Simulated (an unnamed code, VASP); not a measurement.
**Two plane-wave programs on HgSe**

The input INCAR:

```
SYSTEM = HgSe
PREC = Accurate ; ENCUT = 500
EDIFF = 1E-6 ; ISMEAR = 0
SIGMA = 0.1 ; LREAL = .False.
LASPH = .True. ; NELM = 120
ALGO = Normal ; ISIF = 2
LWAVE = .False. ; LCHARG = .False.
GGA = PE ; NBANDS = 16
GGA_COMPAT = .False.
```

KPOINTS

```
Automatic mesh
0
Gamma
  18 18 18
  0 0 0
```

File POSCAR:

```
HgSe
1.0
   -2.2129513467      2.2129513467      3.1309485984
    2.2129513467     -2.2129513467      3.1309485984
    2.2129513467      2.2129513467     -3.1309485984
Hg Se
1 1
Direct
    0.2500000000      0.7500000000      0.5000000000
    0.5000000000      0.5000000000      0.0000000000
```

Input for the unnamed code:

```yaml
crystal:
  lattice:
    - [-2.2129513467, 2.2129513467, 3.1309485984]
    - [2.2129513467, -2.2129513467, 3.1309485984]
    - [2.2129513467, 2.2129513467, -3.1309485984]
  atoms:
    - { symbol: Hg, position: [0.25, 0.75, 0.5] }
    - { symbol: Se, position: [0.5, 0.5, 0.0] }
basis:
  ecutwfc: 420
kpoints:
  mp_grid: { grid: [18, 18, 18] }
  band_path:
    path:
      - [[0.0, 0.0, 0.0], [0.0, 0.0, 0.5], [0.25, 0.25, 0.25], [0.0, 0.5, 0.0], [0.0, 0.0, 0.0], [0.5, 0.5, -0.5], [0.37489121, 0.62510879, -0.37489121]]
      - [[-0.37489121, 0.37489121, 0.37489121], [0.0, 0.0, 0.0]]
      - [[0.0, 0.0, 0.5], [-0.24978242, 0.24978242, 0.5]]
      - [[0.5, 0.5, -0.24978242], [0.5, 0.5, -0.5]]
    npoints: 14
hamiltonian:
  xc: pbe
scf:
  occupations: { method: gaussian, width: 0.1 }
  n_extra_bands: 6
output:
  forces: true
  stress: true
  eigenvalues: true
  populations: true
  dos: { projected: true, de: 0.02, nscf_kmesh: { grid: [22, 22, 22] } }
  bader: true
```

Alike in both runs: task single point; functional PBE; k mesh 18 × 18 × 18; occupations gaussian, width 0.1 eV; no spin polarisation.

|  | VASP | unnamed code |
| --- | --- | --- |
| version | VASP 6.6.1 | unnamed code |
| potentials or method | VASP PAW PBE potentials, release 64 (Hg, Se), cutoff 500 eV | scalar-relativistic, plane waves, PAW |
| valence electrons in the cell | 18 | 36 |

```tsv
	VASP	unnamed code	unnamed code less VASP
gap on the k mesh at the Fermi level (eV)	none	none	-
pressure (GPa)	0.2	0.0	-0.19
```

A gap of «none» marks a metal or a gap that the smearing closes. The functional is the same, so the differences come from potentials, cutoffs and numerics. VASP's potentials hold 18 valence electrons a cell and the unnamed code's 36, so a difference there can come from the potentials and not from the codes.

Spin-orbit coupling is off throughout.

Run times:

- unnamed code: 162 s of wall time on 1 thread of an Arm Neoverse V1, started by `dft run input.yaml --threads 1 --pin off --max-ram 2560MiB --backend cpu --events-out ev --progress --plain --runs-dir out`.

Each run was timed once on a host shared with other jobs, which can slow it. A time includes anything else that the run computed. The unnamed code was a development build. These times show the scale of the cost.
